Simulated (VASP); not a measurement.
# Sb (R-3m) in VASP: single point with PBEsol

Aim: the single point of Sb with PBEsol.

Program: VASP 6.6.1. These are calculated values, not measurements. Logs are shortened: lines on timing, memory, paths and dates and some standing lists are left out, and cuts for length are marked.

## Step 1: The cell of the first run

The structure is trigonal, space group R-3m (No. 166). Conventional cell: a = 4.354 Å, b = 4.354 Å, c = 11.490 Å, α = 90.00°, β = 90.00°, γ = 120.00°. Within 3.9 Å of Sb (site symmetry 3m) lie 6 Sb at 2.93 to 3.43 Å.

## Step 2: Single point, PBEsol

The input, INCAR:

```
  PREC = Accurate
  ENCUT = 500
  EDIFF = 1E-6
  ISMEAR = 0
  SIGMA = 0.1
  LREAL = F
  LASPH = T
  NELM = 120
  ALGO = Normal
  ISIF = 2
  LWAVE = F
  LCHARG = F
  GGA = PS
  NBANDS = 12
  GGA_COMPAT = F
```

The input, KPOINTS:

```
regular mesh
0
Gamma
  6 6 6
```

The input, POSCAR:

```
Sb
1.0
    2.1770673240      1.2569304056      3.8298803211
   -2.1770673240      1.2569304056      3.8298803211
    0.0000000000     -2.5138608111      3.8298803211
Sb
2
Direct
    0.2682562500      0.2682562500      0.2682562500
    0.7317437500      0.7317437500      0.7317437500
```

Potentials or basis: VASP PAW PBE potentials, release 64 (Sb).

Launch:

```console
cat potpaw_PBE.64/Sb/POTCAR > POTCAR
mpirun -np 1 vasp_std > vasp.out
```

OUTCAR:

```text
PREC = Accurate
   ENCUT = 500
   EDIFF = 1E-6
   ISMEAR = 0
   LREAL = F
   LASPH = T
   NELM = 120
   ISIF = 2
   GGA = PS

 ion  position               nearest neighbor table
   1  0.268  0.268  0.268-   2 2.93   2 2.93   2 2.93   2 3.43   2 3.43   2 3.43
   2  0.732  0.732  0.732-   1 2.93   1 2.93   1 2.93   1 3.43   1 3.43   1 3.43

  LATTYP: Found a trigonal (rhomboedric) cell.
 ALAT       =     4.5812093875
 COS(alpha) =     0.5483381276

  Lattice vectors:

 A1 = (   2.1770673240,   1.2569304056,   3.8298803211)
 A2 = (  -2.1770673240,   1.2569304056,   3.8298803211)
 A3 = (   0.0000000000,  -2.5138608111,   3.8298803211)

Analysis of symmetry for initial positions (statically):
=====================================================================
 Subroutine PRICEL returns:
 Original cell was already a primitive cell.

 Routine SETGRP: Setting up the symmetry group for a
 trigonal (rhombohedral) supercell.

 Subroutine GETGRP returns: Found 12 space group operations
 (whereof 12 operations were pure point group operations)
 out of a pool of 12 trial point group operations.

The static configuration has the point symmetry D_3d.

Analysis of symmetry for dynamics (positions and initial velocities):
=====================================================================
 Subroutine PRICEL returns:
 Original cell was already a primitive cell.

 Routine SETGRP: Setting up the symmetry group for a
 trigonal (rhombohedral) supercell.

 Subroutine GETGRP returns: Found 12 space group operations
 (whereof 12 operations were pure point group operations)
 out of a pool of 12 trial point group operations.

The dynamic configuration has the point symmetry D_3d.

 Subroutine INISYM returns: Found 12 space group operations
 (whereof 12 operations are pure point group operations),
 and found     1 'primitive' translations

----------------------------------------------------------------------------------------

                                     Primitive cell

  volume of cell :      62.8810

  direct lattice vectors                    reciprocal lattice vectors
     2.177067324  1.256930406  3.829880321     0.229666761  0.132598166  0.087034922
    -2.177067324  1.256930406  3.829880321    -0.229666761  0.132598166  0.087034922
     0.000000000 -2.513860811  3.829880321     0.000000000 -0.265196332  0.087034922

  length of vectors
     4.581209387  4.581209387  4.581209387     0.279113189  0.279113189  0.279113189

  position of ions in fractional coordinates (direct lattice)
     0.268256250  0.268256250  0.268256250
     0.731743750  0.731743750  0.731743750

  ion indices of the primitive-cell ions
   primitive index   ion index
                 1           1
                 2           2

----------------------------------------------------------------------------------------

 KPOINTS: regular mesh

Automatic generation of k-mesh.
 Grid dimensions read from file:
 generate k-points for:    6    6    6

 Generating k-lattice:

  Cartesian coordinates                     Fractional coordinates (reciprocal lattice)
     0.038277793  0.022099694  0.014505820     0.166666667 -0.000000000  0.000000000
    -0.038277793  0.022099694  0.014505820    -0.000000000  0.166666667  0.000000000
     0.000000000 -0.044199389  0.014505820     0.000000000  0.000000000  0.166666667

  Length of vectors
     0.046518865  0.046518865  0.046518865

  Shift w.r.t. Gamma in fractional coordinates (k-lattice)
     0.000000000  0.000000000  0.000000000

 Subroutine IBZKPT returns following result:
 ===========================================

 Found     32 irreducible k-points:

 Following reciprocal coordinates:
            Coordinates               Weight
  0.000000  0.000000  0.000000      1.000000
  0.166667  0.000000  0.000000      6.000000
  0.333333  0.000000 -0.000000      6.000000
  0.500000  0.000000 -0.000000      3.000000
  0.166667  0.166667  0.000000      6.000000
  0.333333  0.166667 -0.000000     12.000000
[... 16 lines left out ...]
  0.500000  0.500000  0.166667      6.000000
 -0.333333  0.500000  0.166667     12.000000
 [... further k-points ...]
   k-points           NKPTS =     32   k-points in BZ     NKDIM =     32   number of bands    NBANDS=     12
   number of dos      NEDOS =    301   number of ions     NIONS =      2
   total plane-waves  NPLWV =  46656
   dimension x,y,z NGX =    36 NGY =   36 NGZ =   36
   dimension x,y,z NGXF=    72 NGYF=   72 NGZF=   72
   ions per type =               2
   NGX,Y,Z   is equivalent  to a cutoff of  13.06, 13.06, 13.06 a.u.
   NGXF,Y,Z  is equivalent  to a cutoff of  26.13, 26.13, 26.13 a.u.
 SYSTEM =  unknown system
   PREC   = accura    normal or accurate (medium, high low for compatibility)
   ISTART =      0    job   : 0-new  1-cont  2-samecut
   ICHARG =      2    charge: 1-file 2-atom 10-const
   ISPIN  =      1    spin polarized calculation?
   LNONCOLLINEAR =      F non collinear calculations
   LSORBIT =      F    spin-orbit coupling
   LASPH  =      T    aspherical Exc in radial PAW
   ENCUT  =  500.0 eV  36.75 Ry    6.06 a.u.   8.35  8.35  8.35*2*pi/ulx,y,z
   NELM   =    120;   NELMIN=  2; NELMDL= -5     # of ELM steps
   EDIFF  = 0.1E-05   stopping-criterion for ELM
   LREAL  =      F    real-space projection
   EDIFFG = 0.1E-04   stopping-criterion for IOM
   NSW    =      0    number of steps for IOM
   IBRION =     -1    ionic relax: 0-MD 1-quasi-New 2-CG
   NFREE  =      0    steps in history (QN), initial steepest desc. (CG)
   ISIF   =      2    stress and relaxation
   ISYM   =      2    0-nonsym 1-usesym 2-fastsym
   POTIM  = 0.5000    time-step for ionic-motion
   TEBEG  =    0.0;   TEEND  =   0.0 temperature during run
   PSTRESS=    0.0 pullay stress
   NELECT =      10.0000    total number of electrons
   NUPDOWN=      -1.0000    fix difference up-down
   EMIN   =  10.00;   EMAX   =-10.00  energy-range for DOS
   EFERMI =   0.00;   METHOD = LEGACY
   ISMEAR =     0;   SIGMA  =   0.10  broadening in eV -4-tet -1-fermi 0-gaus
   EFERMI_NEDOS =   21; number of points for ismear=-14 and -15
   IALGO  =     38    algorithm
   IMIX   =      4    mixing-type and parameters
     AMIX     =   0.40;   BMIX     =  1.00
     AMIX_MAG =   1.60;   BMIX_MAG =  1.00
  volume/ion in A,a.u.               =      31.44       212.17
  Fermi-wavevector in a.u.,A,eV,Ry     =   0.886955  1.676102 10.703559  0.786689
  Thomas-Fermi vector in A             =   2.008190
   LORBIT       =      0    0 simple, 1 ext, 2 COOP (PROOUT), +10 PAW based schemes
   GGA     = PS    functional components
   LHFCALC =     F    Hartree Fock is set to
   AEXX    =    0.0000 exact exchange contribution
   IVDW    =     0    specifies the selected vdW correction
   LEPSILON=     F    determine dielectric tensor
   LRPA    =     F    only Hartree local field effects (RPA)
 non-spin polarized calculation
 Gauss-broadening in eV      SIGMA  =   0.10
  energy-cutoff  :      500.00
  volume of cell :       62.88
 maximum number of plane-waves:      1610
 NGX is ok and might be reduce to    36

 number of electron      10.0000000 magnetization

 Free energy of the ion-electron system (eV)
  ---------------------------------------------------
  ext. energy  EPLUGINS =         0.00000000
  ---------------------------------------------------
  free energy    TOTEN  =        -9.11904517 eV

  energy without entropy =       -9.11747195  energy(sigma->0) =       -9.11825856

 E-fermi :   6.6248     XC(G=0):  -9.4894

 val. band max:        6.6247044885   @ k =   0.3333   0.1667   0.1667
 cond. band min:       6.8850145724   @ k =   0.5000   0.0000  -0.0000
 fundamental gap:      0.2603100839
 Fermi energy:         6.6247545573

 k-point     1 :       0.0000    0.0000    0.0000
  band No.  band energies     occupation
      1      -5.8218      2.00000
      2       1.6446      2.00000
      3       4.6923      2.00000
      4       4.9193      2.00000
      5       4.9193      2.00000
      6       8.5282      0.00000
      7       9.2326      0.00000
      8       9.2326      0.00000
      9      11.8157      0.00000
     10      11.8157      0.00000
     11      11.9994      0.00000
     12      13.1902      0.00000

 k-point     2 :       0.1667    0.0000    0.0000
  band No.  band energies     occupation
      1      -5.5272      2.00000
      2       0.6011      2.00000
      3       4.7050      2.00000
      4       4.8345      2.00000
      5       5.2535      2.00000
      6       8.3200      0.00000
      7       8.5899      0.00000
      8       8.6785      0.00000
      9      11.1742      0.00000
     10      11.7202      0.00000
     11      12.0467      0.00000
     12      14.8866      0.00000

 k-point     3 :       0.3333    0.0000   -0.0000
  band No.  band energies     occupation
      1      -4.6644      2.00000
      2      -1.3092      2.00000
      3       4.7147      2.00000
      4       4.7180      2.00000
      5       5.7802      2.00000
      6       7.2670      0.00000
      7       7.4782      0.00000
      8       7.7304      0.00000
      9      12.2009      0.00000
     10      12.9963      0.00000
     11      13.5722      0.00000
     12      16.8757      0.00000
[... 286 lines left out ...]
 k-point    23 :       0.5000    0.5000    0.1667
  band No.  band energies     occupation
      1      -3.8977      2.00000
      2      -1.3959      2.00000
      3       1.7150      2.00000
      4       3.4663      2.00000
      5       3.8707      2.00000
      6       8.7711      0.00000
      7      10.3175      0.00000
      8      11.3542      0.00000
      9      12.1048      0.00000
     10      15.3468      0.00000
     11      15.6951      0.00000
     12      16.1994      0.00000

 k-point    24 :      -0.3333    0.5000    0.1667
  band No.  band energies     occupation
      1      -3.3288      2.00000
      2      -1.9705      2.00000
      3       1.5819      2.00000
      4       2.4308      2.00000
      5       4.8652      2.00000
      6       8.5142      0.00000
      7       9.9055      0.00000
      8      12.1526      0.00000
      9      12.3382      0.00000
     10      13.5857      0.00000
     11      16.2366      0.00000
     12      17.0539      0.00000

 [... further k-points ...]
[... 5 lines left out ...]
  --------------------------------------------------------------------------------------
  -------------------------------------------------------------------------------------
  Total       -0.5182365     -0.5182365     -0.5455290      0.0000000     -0.0000000      0.0000000
  in kB      -13.2044117    -13.2044117    -13.8998109      0.0000000     -0.0000000      0.0000000
  external PRESSURE =     -13.4362115 kB  Pullay stress =       0.0000000 kB

 VOLUME and BASIS-vectors are now :
 -----------------------------------------------------------------------------
  energy-cutoff  :      500.00
  volume of cell :       62.88
      direct lattice vectors                 reciprocal lattice vectors
     2.177067324  1.256930406  3.829880321     0.229666761  0.132598166  0.087034922
    -2.177067324  1.256930406  3.829880321    -0.229666761  0.132598166  0.087034922
     0.000000000 -2.513860811  3.829880321     0.000000000 -0.265196332  0.087034922

 POSITION                                       TOTAL-FORCE (eV/Angst)
 -----------------------------------------------------------------------------------
      0.00000      0.00000      3.08217         0.000000     -0.000000     -0.059554
      0.00000      0.00000      8.40747         0.000000      0.000000      0.059554
 -----------------------------------------------------------------------------------
    total drift:                                0.000000      0.000000     -0.000000

  FREE ENERGIE OF THE ION-ELECTRON SYSTEM (eV)
  ---------------------------------------------------
  free  energy   TOTEN  =        -9.1190451702 eV

  energy  without entropy=       -9.1174719453  energy(sigma->0) =       -9.11825856
```

Wall time 18 s (1 thread of Intel Xeon 8481C, shared host); peak memory 0.2 GiB.

What came out:

```yaml
Free_energy: -9.1190 eV
Pressure: -1.3 GPa
Largest_force: 0.060 eV/Å
Band_gap_on_the_k_mesh: zero (bands 5 and 6 overlap by 0.24 eV)
```

Forces in eV/Å, atoms in the order of the input:
```
Sb   0.000  0.000 -0.060
Sb   0.000  0.000  0.060
```

Levels at points of the mesh, in eV from the Fermi level:
```
           k point  band 3  band 4  band 5  band 6  band 7  band 8
(0.00, 0.00, 0.00)   -1.93   -1.71   -1.71    1.90    2.61    2.61
(0.50, 0.00, 0.00)   -1.95   -1.82   -0.24   -0.24    0.26    0.70
(0.50, 0.50, 0.00)   -5.15   -3.53   -3.48    1.53    4.77    5.44
(0.50, 0.50, 0.50)   -1.29   -1.29   -0.60    0.29    0.29    1.17
```

Caveat: the PAW data sets were made with another functional, which shifts forces and pressure a little; spin-orbit coupling is left out, which moves the levels of the heavy elements.

The gap in the log of VASP goes by the Fermi energy; the results here count the filled bands.